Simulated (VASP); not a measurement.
# Tl (Fm-3m) in VASP: notebook

The runs below take Tl through single point, with r2SCAN.

Program: VASP 6.6.1. These are calculated values, not measurements. Logs are shortened: lines on timing, memory, paths and dates and some standing lists are left out, and cuts for length are marked.

### Step 1. The cell of the first run

Symmetry: Fm-3m, No. 225, cubic system. The conventional cell has a = 4.912 Å, b = 4.912 Å, c = 4.912 Å, α = 90.00°, β = 90.00°, γ = 90.00°. Within 4.6 Å of Tl (site symmetry m-3m) lie 12 Tl at 3.47 Å.

This isn't the form of Tl at room conditions, which is hcp.

### Step 2. Single point, r2SCAN

Contents of POSCAR:

```
Tl
1.0
    0.0000000000      2.4562482174      2.4562482174
    2.4562482174      0.0000000000      2.4562482174
    2.4562482174      2.4562482174      0.0000000000
Tl
1
Direct
    0.0000000000      0.0000000000      0.0000000000
```

Contents of INCAR.step1:

```
SYSTEM = Tl
ALGO = Normal
EDIFF = 1E-4
ENCUT = 520
GGA = PE
ISMEAR = -1
LASPH = .TRUE.
LCHARG = .FALSE.
LREAL = .FALSE.
LWAVE = .TRUE.
NBANDS = 12
NELM = 60
PREC = Accurate
SIGMA = 0.1
```

Contents of INCAR.step2:

```
SYSTEM = Tl
ALGO = Normal
EDIFF = 1E-6
ENCUT = 520
ISIF = 2
ISMEAR = -1
ISTART = 1
LASPH = .TRUE.
LCHARG = .FALSE.
LMIXTAU = .TRUE.
LREAL = .FALSE.
LWAVE = .FALSE.
METAGGA = R2SCAN
NBANDS = 12
NELM = 60
PREC = Accurate
SIGMA = 0.1
```

Contents of KPOINTS:

```
k-points
0
G
  12 12 12
  0 0 0
```

Potentials or basis: VASP PAW PBE potentials, release 64 (Tl_d).

Launch:

```console
cat potpaw_PBE.64/Tl_d/POTCAR > POTCAR
cp INCAR.step1 INCAR
mpirun -np 1 vasp_std > vasp.out
cp INCAR.step2 INCAR
mpirun -np 1 vasp_std > vasp.out
```

OUTCAR:

```text
SYSTEM = Tl
   EDIFF = 1E-6
   ENCUT = 520
   ISIF = 2
   ISMEAR = -1
   ISTART = 1
   LASPH = .TRUE.
   LREAL = .FALSE.
   METAGGA = R2SCAN
   NELM = 60
   PREC = Accurate

 ion  position               nearest neighbor table
   1  0.000  0.000  0.000-

  LATTYP: Found a face centered cubic cell.
 ALAT       =     4.9124964348

  Lattice vectors:

 A1 = (   0.0000000000,   2.4562482174,   2.4562482174)
 A2 = (   2.4562482174,   0.0000000000,   2.4562482174)
 A3 = (   2.4562482174,   2.4562482174,   0.0000000000)

Analysis of symmetry for initial positions (statically):
=====================================================================
 Subroutine PRICEL returns:
 Original cell was already a primitive cell.

 Routine SETGRP: Setting up the symmetry group for a
 face centered cubic supercell.

 Subroutine GETGRP returns: Found 48 space group operations
 (whereof 48 operations were pure point group operations)
 out of a pool of 48 trial point group operations.

The static configuration has the point symmetry O_h .

Analysis of symmetry for dynamics (positions and initial velocities):
=====================================================================
 Subroutine PRICEL returns:
 Original cell was already a primitive cell.

 Routine SETGRP: Setting up the symmetry group for a
 face centered cubic supercell.

 Subroutine GETGRP returns: Found 48 space group operations
 (whereof 48 operations were pure point group operations)
 out of a pool of 48 trial point group operations.

The dynamic configuration has the point symmetry O_h .

 Subroutine INISYM returns: Found 48 space group operations
 (whereof 48 operations are pure point group operations),
 and found     1 'primitive' translations

----------------------------------------------------------------------------------------

                                     Primitive cell

  volume of cell :      29.6379

  direct lattice vectors                    reciprocal lattice vectors
     0.000000000  2.456248217  2.456248217    -0.203562489  0.203562489  0.203562489
     2.456248217  0.000000000  2.456248217     0.203562489 -0.203562489  0.203562489
     2.456248217  2.456248217  0.000000000     0.203562489  0.203562489 -0.203562489

  length of vectors
     3.473659542  3.473659542  3.473659542     0.352580573  0.352580573  0.352580573

  position of ions in fractional coordinates (direct lattice)
     0.000000000  0.000000000  0.000000000

  ion indices of the primitive-cell ions
   primitive index   ion index
                 1           1

----------------------------------------------------------------------------------------

 KPOINTS: k-points

Automatic generation of k-mesh.
 Grid dimensions read from file:
 generate k-points for:   12   12   12

 Generating k-lattice:

  Cartesian coordinates                     Fractional coordinates (reciprocal lattice)
    -0.016963541  0.016963541  0.016963541     0.083333333  0.000000000  0.000000000
     0.016963541 -0.016963541  0.016963541     0.000000000  0.083333333  0.000000000
     0.016963541  0.016963541 -0.016963541     0.000000000  0.000000000  0.083333333

  Length of vectors
     0.029381714  0.029381714  0.029381714

  Shift w.r.t. Gamma in fractional coordinates (k-lattice)
     0.000000000  0.000000000  0.000000000

 Subroutine IBZKPT returns following result:
 ===========================================

 Found     72 irreducible k-points:

 Following reciprocal coordinates:
            Coordinates               Weight
  0.000000  0.000000  0.000000      1.000000
  0.083333  0.000000  0.000000      8.000000
  0.166667  0.000000  0.000000      8.000000
  0.250000  0.000000  0.000000      8.000000
  0.333333  0.000000  0.000000      8.000000
  0.416667  0.000000  0.000000      8.000000
[... 16 lines left out ...]
  0.500000  0.166667  0.000000     24.000000
 -0.416667  0.166667  0.000000     24.000000
 [... further k-points ...]
   k-points           NKPTS =     72   k-points in BZ     NKDIM =     72   number of bands    NBANDS=     12
   number of dos      NEDOS =    301   number of ions     NIONS =      1
   total plane-waves  NPLWV =  21952
   dimension x,y,z NGX =    28 NGY =   28 NGZ =   28
   dimension x,y,z NGXF=    56 NGYF=   56 NGZF=   56
   ions per type =               1
   NGX,Y,Z   is equivalent  to a cutoff of  13.40, 13.40, 13.40 a.u.
   NGXF,Y,Z  is equivalent  to a cutoff of  26.80, 26.80, 26.80 a.u.
 SYSTEM =  Tl
   PREC   = accura    normal or accurate (medium, high low for compatibility)
   ISTART =      1    job   : 0-new  1-cont  2-samecut
   ICHARG =      0    charge: 1-file 2-atom 10-const
   ISPIN  =      1    spin polarized calculation?
   LNONCOLLINEAR =      F non collinear calculations
   LSORBIT =      F    spin-orbit coupling
   LASPH  =      T    aspherical Exc in radial PAW
   ENCUT  =  520.0 eV  38.22 Ry    6.18 a.u.   6.46  6.46  6.46*2*pi/ulx,y,z
   NELM   =     60;   NELMIN=  2; NELMDL=  0     # of ELM steps
   EDIFF  = 0.1E-05   stopping-criterion for ELM
   LREAL  =      F    real-space projection
   EDIFFG = 0.1E-04   stopping-criterion for IOM
   NSW    =      0    number of steps for IOM
   IBRION =     -1    ionic relax: 0-MD 1-quasi-New 2-CG
   NFREE  =      0    steps in history (QN), initial steepest desc. (CG)
   ISIF   =      2    stress and relaxation
   ISYM   =      2    0-nonsym 1-usesym 2-fastsym
   POTIM  = 0.5000    time-step for ionic-motion
   TEBEG  =    0.0;   TEEND  =   0.0 temperature during run
   PSTRESS=    0.0 pullay stress
   NELECT =      13.0000    total number of electrons
   NUPDOWN=      -1.0000    fix difference up-down
   EMIN   =  10.00;   EMAX   =-10.00  energy-range for DOS
   EFERMI =   0.00;   METHOD = LEGACY
   ISMEAR =    -1;   SIGMA  =   0.10  broadening in eV -4-tet -1-fermi 0-gaus
   EFERMI_NEDOS =   21; number of points for ismear=-14 and -15
   IALGO  =     38    algorithm
   IMIX   =      4    mixing-type and parameters
     AMIX     =   0.40;   BMIX     =  1.00
     AMIX_MAG =   1.60;   BMIX_MAG =  1.00
  volume/ion in A,a.u.               =      29.64       200.01
  Fermi-wavevector in a.u.,A,eV,Ry     =   1.243866  2.350566 21.050979  1.547203
  Thomas-Fermi vector in A             =   2.378158
   LORBIT       =      0    0 simple, 1 ext, 2 COOP (PROOUT), +10 PAW based schemes
   METAGGA = R2SCAN    functional components
   LHFCALC =     F    Hartree Fock is set to
   AEXX    =    0.0000 exact exchange contribution
   IVDW    =     0    specifies the selected vdW correction
   LEPSILON=     F    determine dielectric tensor
   LRPA    =     F    only Hartree local field effects (RPA)
 non-spin polarized calculation
  energy-cutoff  :      520.00
  volume of cell :       29.64
 maximum number of plane-waves:       821
 NGX is ok and might be reduce to    28

 number of electron      12.9999999 magnetization

 Free energy of the ion-electron system (eV)
  ---------------------------------------------------
  ext. energy  EPLUGINS =         0.00000000
  ---------------------------------------------------
  free energy    TOTEN  =       -53.16686289 eV

  energy without entropy =      -53.14715732  energy(sigma->0) =      -53.15701010

 E-fermi :   6.1289     XC(G=0): -10.6262

 val. band max:        6.1026815402   @ k =   0.5000   0.4167   0.0833
 cond. band min:       6.1765558437   @ k =  -0.4167   0.4167   0.1667
 fundamental gap:      0.0738743035
 Fermi energy:         6.1288999436

 k-point     1 :       0.0000    0.0000    0.0000
  band No.  band energies     occupation
      1      -5.9592      2.00000
      2      -5.9592      2.00000
      3      -5.9592      2.00000
      4      -5.6993      2.00000
      5      -5.6993      2.00000
      6      -4.0373      2.00000
      7      16.4726      0.00000
      8      16.4726      0.00000
      9      16.4726      0.00000
     10      17.7264      0.00000
     11      20.9293      0.00000
     12      21.5703      0.00000

 k-point     2 :       0.0833    0.0000    0.0000
  band No.  band energies     occupation
      1      -5.9640      2.00000
      2      -5.9417      2.00000
      3      -5.9417      2.00000
      4      -5.7015      2.00000
      5      -5.7015      2.00000
      6      -3.8873      2.00000
      7      14.8282      0.00000
      8      16.3039      0.00000
      9      16.3039      0.00000
     10      17.6183      0.00000
     11      21.2798      0.00000
     12      21.8653      0.00000

 k-point     3 :       0.1667    0.0000    0.0000
  band No.  band energies     occupation
      1      -5.9858      2.00000
      2      -5.9071      2.00000
      3      -5.9071      2.00000
      4      -5.6935      2.00000
      5      -5.6935      2.00000
      6      -3.4273      2.00000
      7      12.0312      0.00000
      8      15.8816      0.00000
      9      15.8816      0.00000
     10      17.5362      0.00000
     11      20.9971      0.00000
     12      21.9478      0.00000
[... 286 lines left out ...]
 k-point    23 :       0.5000    0.1667    0.0000
  band No.  band energies     occupation
      1      -6.0827      2.00000
      2      -5.9363      2.00000
      3      -5.8293      2.00000
      4      -5.6199      2.00000
      5      -5.4557      2.00000
      6       0.5416      2.00000
      7       4.5167      2.00000
      8      11.3059      0.00000
      9      12.9315      0.00000
     10      15.9369      0.00000
     11      21.4693      0.00000
     12      22.0297      0.00000

 k-point    24 :      -0.4167    0.1667    0.0000
  band No.  band energies     occupation
      1      -6.0598      2.00000
      2      -5.9447      2.00000
      3      -5.8405      2.00000
      4      -5.5817      2.00000
      5      -5.4954      2.00000
      6       0.8099      2.00000
      7       4.1747      2.00000
      8      10.7701      0.00000
      9      13.4460      0.00000
     10      16.1804      0.00000
     11      20.9754      0.00000
     12      21.5972      0.00000

 [... further k-points ...]

------------------------ aborting loop because EDIFF is reached ----------------------------------------

  FORCE on cell =-STRESS in cart. coord.  units (eV):
  Direction    XX          YY          ZZ          XY          YZ          ZX
  --------------------------------------------------------------------------------------
  -------------------------------------------------------------------------------------
  Total        0.0506294      0.0506294      0.0506294      0.0000000     -0.0000000      0.0000000
  in kB        2.7369491      2.7369491      2.7369491      0.0000000     -0.0000000      0.0000000
  external PRESSURE =       2.7369491 kB  Pullay stress =       0.0000000 kB

 VOLUME and BASIS-vectors are now :
 -----------------------------------------------------------------------------
  energy-cutoff  :      520.00
  volume of cell :       29.64
      direct lattice vectors                 reciprocal lattice vectors
     0.000000000  2.456248217  2.456248217    -0.203562489  0.203562489  0.203562489
     2.456248217  0.000000000  2.456248217     0.203562489 -0.203562489  0.203562489
     2.456248217  2.456248217  0.000000000     0.203562489  0.203562489 -0.203562489

 POSITION                                       TOTAL-FORCE (eV/Angst)
 -----------------------------------------------------------------------------------
      0.00000      0.00000      0.00000         0.000000     -0.000000      0.000000
 -----------------------------------------------------------------------------------
    total drift:                               -0.000000     -0.000000     -0.000000

  FREE ENERGIE OF THE ION-ELECTRON SYSTEM (eV)
  ---------------------------------------------------
  free  energy   TOTEN  =       -53.1668628866 eV

  energy  without entropy=      -53.1471573177  energy(sigma->0) =      -53.15701010
```

Run time: 2.3 min. Hardware: 1 thread of AMD EPYC 9755, shared host; peak memory 0.14 GiB.

What came out:

* Free energy: -53.1669 eV
* Pressure: 0.3 GPa
* Band gap on the k mesh: zero (an odd number of electrons rules out a gap without spin polarisation)

Levels at points of the mesh, in eV from the Fermi level:
```tsv
k point	band 4	band 5	band 6	band 7	band 8	band 9
(0.00, 0.00, 0.00)	-11.83	-11.83	-10.17	10.34	10.34	10.34
(0.50, 0.00, 0.00)	-11.59	-11.59	-5.56	-2.77	8.27	8.27
(0.50, 0.50, 0.00)	-11.53	-11.53	-3.86	-1.72	4.16	4.16
```

Caveat: the PAW data sets were made with another functional, which shifts forces and pressure a little; spin-orbit coupling is left out, which moves the levels of the heavy elements.

(Continued in part 2 of 3.)

The gap in the log of VASP goes by the Fermi energy; the results here count the filled bands.